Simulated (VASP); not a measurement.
# TaN (P-6m2) in VASP: further runs, part 2 of 2

VASP 6.6.1.

### 3 Electric field gradients, PBEsol (zz strain of -2 %)

Contents of INCAR:

```
SYSTEM = TaN
ALGO     = Normal         ! electronic algorithm
EDIFF    = 1E-8           ! SCF threshold, eV
ENCUT    = 520            ! plane-wave cutoff, eV
GGA      = PS             ! functional
GGA_COMPAT= .False.      
ISIF     = 2              ! what is computed and relaxed
ISMEAR   = -1             ! smearing method
LASPH    = .True.         ! aspherical terms in the spheres
LCHARG   = .False.        ! write CHGCAR
LEFG     = .True.       
LREAL    = .False.        ! projectors in reciprocal space
LWAVE    = .False.        ! write WAVECAR
NBANDS   = 15             ! bands
NELM     = 120            ! most SCF steps
PREC     = Accurate       ! precision mode
SIGMA    = 0.02           ! smearing width, eV
```

Contents of KPOINTS:

```
k-points
0
Gamma
  12 12 10
  0 0 0
```

Contents of POSCAR:

```
TaN
1.0
    2.9379988584      0.0000000000      0.0000000000
   -1.4689994292      2.5443816477      0.0000000000
    0.0000000000      0.0000000000      2.8253400000
Ta N
1 1
Direct
    0.3333333333      0.6666666667      0.5000000000
    0.0000000000      0.0000000000      0.0000000000
```

Potentials or basis: VASP PAW PBE potentials, release 64 (Ta_pv, N).

Started as:

```bash
cat potpaw_PBE.64/Ta_pv/POTCAR potpaw_PBE.64/N/POTCAR > POTCAR
mpirun -np 1 vasp_std > vasp.out
```

OUTCAR:

```text
SYSTEM = TaN
   EDIFF = 1E-8
   ENCUT = 520
   GGA = PS
   ISIF = 2
   ISMEAR = -1
   LASPH = .True.
   LREAL = .False.
   NELM = 120
   PREC = Accurate

 ion  position               nearest neighbor table
   1  0.333  0.667  0.500-   2 2.21   2 2.21   2 2.21   2 2.21   2 2.21   2 2.21
   2  0.000  0.000  0.000-   1 2.21   1 2.21   1 2.21   1 2.21   1 2.21   1 2.21

  LATTYP: Found a hexagonal cell.
 ALAT       =     2.9379988584
 C/A-ratio  =     0.9616545602

  Lattice vectors:

 A1 = (   2.9379988584,   0.0000000000,   0.0000000000)
 A2 = (  -1.4689994292,   2.5443816477,   0.0000000000)
 A3 = (   0.0000000000,   0.0000000000,   2.8253400000)

Analysis of symmetry for initial positions (statically):
=====================================================================
 Subroutine PRICEL returns:
 Original cell was already a primitive cell.

 Routine SETGRP: Setting up the symmetry group for a
 hexagonal supercell.
[... 621 lines left out ...]
  volume of cell :       21.12
      direct lattice vectors                 reciprocal lattice vectors
     2.937998858  0.000000000  0.000000000     0.340367729  0.196511400  0.000000000
    -1.468999429  2.544381648  0.000000000     0.000000000  0.393022800  0.000000000
     0.000000000  0.000000000  2.825340000     0.000000000  0.000000000  0.353939703

 POSITION                                       TOTAL-FORCE (eV/Angst)
 -----------------------------------------------------------------------------------
     -0.00000      1.69625      1.41267         0.000000      0.000000      0.000000
      0.00000      0.00000      0.00000         0.000000      0.000000      0.000000
 -----------------------------------------------------------------------------------
    total drift:                                0.000000     -0.000000     -0.000000

  FREE ENERGIE OF THE ION-ELECTRON SYSTEM (eV)
  ---------------------------------------------------
  free  energy   TOTEN  =       -23.7907630073 eV

  energy  without entropy=      -23.7906917634  energy(sigma->0) =      -23.79072739

 Electric field gradients (V/A^2)
---------------------------------------------------------------------
 ion       V_xx      V_yy      V_zz      V_xy      V_xz      V_yz
---------------------------------------------------------------------
   1      -1.659    -1.658     3.317     0.000     0.000    -0.000
   2       1.710     1.711    -3.422     0.001    -0.000     0.000
---------------------------------------------------------------------

 Electric field gradients after diagonalization (V/A^2)
 (convention: |V_zz| > |V_xx| > |V_yy|)
----------------------------------------------------------------------
 ion       V_xx      V_yy      V_zz     asymmetry (V_yy - V_xx)/ V_zz
----------------------------------------------------------------------
   1      -1.659    -1.658     3.317       0.000
   2       1.712     1.710    -3.422       0.001
----------------------------------------------------------------------

           NMR quadrupolar parameters

 Cq : quadrupolar parameter    Cq=e*Q*V_zz/h
 eta: asymmetry parameters     (V_yy - V_xx)/ V_zz
 Q  : nuclear electric quadrupole moment in mb (millibarn)
----------------------------------------------------------------------
 ion       Cq(MHz)       eta       Q (mb)
----------------------------------------------------------------------
   1       0.008       0.000       1.000
   2      -0.008       0.001       1.000
----------------------------------------------------------------------
```

OSZICAR:

```text
N       E                     dE             d eps       ncg     rms          rms(c)
DAV:   1     0.901418742283E+02    0.90142E+02   -0.88270E+03  3420   0.114E+03
DAV:   2    -0.232617513512E+02   -0.11340E+03   -0.10680E+03  4120   0.307E+02
DAV:   3    -0.260981357844E+02   -0.28364E+01   -0.28225E+01  3910   0.449E+01
DAV:   4    -0.261094198519E+02   -0.11284E-01   -0.11281E-01  4491   0.310E+00
DAV:   5    -0.261094825216E+02   -0.62670E-04   -0.62669E-04  3952   0.215E-01    0.249E+01
DAV:   6    -0.238840974294E+02    0.22254E+01   -0.34673E+00  4436   0.224E+01    0.107E+01
DAV:   7    -0.238253714953E+02    0.58726E-01   -0.53943E-01  3763   0.572E+00    0.722E+00
DAV:   8    -0.237981349229E+02    0.27237E-01   -0.13990E-01  4204   0.311E+00    0.152E+00
DAV:   9    -0.237908733582E+02    0.72616E-02   -0.15084E-02  3812   0.101E+00    0.179E-01
DAV:  10    -0.237908402039E+02    0.33154E-04   -0.10651E-03  4246   0.383E-01    0.936E-02
DAV:  11    -0.237907623771E+02    0.77827E-04   -0.10448E-04  3994   0.109E-01    0.967E-03
DAV:  12    -0.237907631381E+02   -0.76095E-06   -0.12486E-05  3665   0.318E-02    0.525E-03
DAV:  13    -0.237907631134E+02    0.24726E-07   -0.28916E-08  4406   0.171E-03    0.297E-03
DAV:  14    -0.237907630152E+02    0.98144E-07   -0.23242E-08  3924   0.147E-03    0.387E-04
DAV:  15    -0.237907630025E+02    0.12672E-07   -0.84017E-10  1759   0.264E-04    0.203E-04
DAV:  16    -0.237907630073E+02   -0.47653E-08   -0.12162E-10  1738   0.118E-04
   1 F= -.23790763E+02 E0= -.23790727E+02  d E =-.712439E-04
```

Run time: 23 s. Hardware: 1 thread of Intel Xeon (Emerald Rapids), shared host; peak memory 0.17 GiB.

Results:

- Free energy: -23.7908 eV
- Pressure: 3.9 GPa
- Band gap on the k mesh: zero (bands 8 and 9 overlap by 0.46 eV)
- Largest electric field gradient by atom: Ta +3.3; N -3.4 V/Å²

Electric field gradients, principal values (V/Å²):
| atom | least | middle | greatest (by size) |
| --- | --- | --- | --- |
| 1 Ta | -1.658 | -1.659 | 3.317 |
| 2 N | 1.710 | 1.712 | -3.422 |

Caveat: the cell differs from its parent crystal (zz strain of -2 %); the stress differs along the axes, from -1 to 13 GPa; without QUAD_EFG the Cq values of the log hold for a quadrupole moment of 1 mb, not for the nuclei; the PAW data sets were made with another functional, which shifts forces and pressure a little; spin-orbit coupling is left out, which moves the levels of the heavy elements.
